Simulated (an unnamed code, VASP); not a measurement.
## Two plane-wave programs on ZnCd2O3

Contents of INCAR:

```
SYSTEM = ZnCd2O3
ALGO = Normal ; EDIFF = 1E-7
EDIFFG = -0.001 ; ENCUT = 600
GGA = PE ; GGA_COMPAT = .False.
IBRION = 2 ; ISIF = 3
ISMEAR = -1 ; LASPH = .True.
LCHARG = .False. ; LREAL = .False.
LWAVE = .False. ; NELM = 120
NELMIN = 4 ; NSW = 80
PREC = Accurate ; SIGMA = 0.15
```

Contents of KPOINTS:

```
k-points
0
Gamma
  12 12 6
  0 0 0
```

Contents of POSCAR:

```
ZnCd2O3
1.0
    3.2586238045      0.0000000000      0.0000000000
   -1.6293119023      2.8220509961      0.0000000000
    0.0000000000      0.0000000000      8.0669856000
Zn Cd O
1 2 3
Direct
    0.0000000000      0.0000000000      0.0000000000
    0.3333333333      0.6666666667      0.6762590000
    0.6666666667      0.3333333333      0.3237410000
    0.6666666667      0.3333333333      0.8557030000
    0.0000000000      0.0000000000      0.5000000000
    0.3333333333      0.6666666667      0.1442970000
```

Input for the unnamed code:

```yaml
crystal:
  lattice:
    - [3.2586238045, 0.0, 0.0]
    - [-1.6293119023, 2.8220509961, 0.0]
    - [0.0, 0.0, 8.0669856]
  atoms:
    - { symbol: Zn, position: [0.0, 0.0, 0.0] }
    - { symbol: Cd, position: [0.3333333333, 0.6666666667, 0.676259] }
    - { symbol: Cd, position: [0.6666666667, 0.3333333333, 0.323741] }
    - { symbol: O, position: [0.6666666667, 0.3333333333, 0.855703] }
    - { symbol: O, position: [0.0, 0.0, 0.5] }
    - { symbol: O, position: [0.3333333333, 0.6666666667, 0.144297] }
basis:
  ecutwfc: 420
kpoints:
  mp_grid: { grid: [12, 12, 6] }
hamiltonian:
  xc: pbe
scf:
  occupations: { method: fermi_dirac, width: 0.15 }
output:
  forces: true
  stress: true
  eigenvalues: true
relax:
  adjacent_minimum: "off"
  f_tol: 0.001
  max_steps: 60
  cell: { stress_tol: 0.01 }
```

Alike in both runs: task relaxation of cell and atoms; functional PBE; k mesh 12 × 12 × 6; occupations fermi-dirac, width 0.15 eV; no spin polarisation.

|  | VASP | unnamed code |
| --- | --- | --- |
| version | VASP 6.6.1 | unnamed code |
| potentials or method | VASP PAW PBE potentials, release 64 (Zn, Cd, O) | scalar-relativistic, plane waves, PAW |
| plane-wave cutoff (eV) | 600 | 420 |
| valence electrons in the cell | 54 | 70 |

The unnamed code gave:

- gap on the k mesh at the Fermi level, each at its own relaxed structure (eV): none
- relaxed volume (Å³/atom): 12.37
- relaxed length of the cell vector where the two differ most in proportion (Å): 8.070

Q: Which values does VASP return?

A: gap on the k mesh at the Fermi level, each at its own relaxed structure (eV): none; relaxed volume (Å³/atom): 12.46; relaxed length of the cell vector where the two differ most in proportion (Å): 8.091.

A gap of «none» marks a metal or a gap that the smearing closes. VASP's potentials hold 54 valence electrons a cell and the unnamed code's 70, so a difference there can come from the potentials and not from the codes.

Cost of the runs:

|  | unnamed code | VASP |
| --- | --- | --- |
| wall time | 21 s | not given |
| run on | 4 threads | 1 core |
| processor | Arm Neoverse V1 | virtual AMD Turin |
| launch command | `dft run input.yaml --threads 4 --pin off --max-ram 8192MiB --backend cpu --events-out ev --progress --plain --runs-dir out` | `mpirun -np 1 vasp_std > vasp.out` |

Each time is that of a single run on a host shared with other jobs, which can slow it. The unnamed code's time covers its whole relaxation, of 4 steps. The unnamed code was a development build.
